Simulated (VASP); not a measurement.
Wanted: the native input for a VASP 6.6.1 run.

* Task: single point
* Functional: PBEsol
* Potentials or basis: VASP PAW PBE potentials, release 64 (Zr_sv, O)
* Cutoff: 520 eV
* k mesh: 9 × 9 × 8
* Occupations: gaussian, width 0.15 eV
* Spin: no spin polarisation
* Dipole correction: no
* Further INCAR settings: ALGO = Normal; EDIFF = 1e-07; NBANDS = 52

The structure of Zr3O lies in POSCAR:

```
Zr3O
1.0
    5.4137257825      0.0000000000      0.0000000000
   -2.7068628913      4.6884240568      0.0000000000
    0.0000000000      0.0000000000      5.4857283354
Zr O
6 2
Direct
    0.3529025719      0.0000000000      0.0000000000
    0.3529025719      0.3529025719      0.5000000000
    0.0000000000      0.3529025719      0.0000000000
    0.6470974281      0.0000000000      0.5000000000
    0.6470974281      0.6470974281      0.0000000000
    0.0000000000      0.6470974281      0.5000000000
    0.3333333333      0.6666666667      0.2500000000
    0.6666666667      0.3333333333      0.7500000000
```

This cell differs from its parent crystal: atoms shifted along a free coordinate, c/a of the conventional cell at fixed volume 1.0133.

The input as run:

INCAR

```
ALGO = Normal ; EDIFF = 1E-7
ENCUT = 520 ; GGA = PS
ISIF = 2 ; ISMEAR = 0
LASPH = True ; LCHARG = False
LREAL = False ; LWAVE = False
NBANDS = 52 ; NELM = 80
PREC = Accurate ; SIGMA = 0.15
```

KPOINTS

```
k-points
0
Gamma
  9 9 8
```

Potentials or basis: VASP PAW PBE potentials, release 64 (Zr_sv, O).

Launch:

```bash
$ cat potpaw_PBE.64/Zr_sv/POTCAR potpaw_PBE.64/O/POTCAR > POTCAR
$ mpirun -np 1 vasp_std > vasp.out
```

It gave:

| Item | Value |
| --- | --- |
| Pressure | 2.8 GPa |
| Largest force | 0.927 eV/Å |
| Band gap on the k mesh | zero (bands 42 and 43 overlap by 0.24 eV) |

Caveat: the stress differs along the axes, from -4 to 6 GPa; the PAW data sets were made with another functional, which shifts forces and pressure a little.

It took 13 min on 1 thread of Intel Xeon 8259CL, on a shared host, peak memory 0.44 GiB.
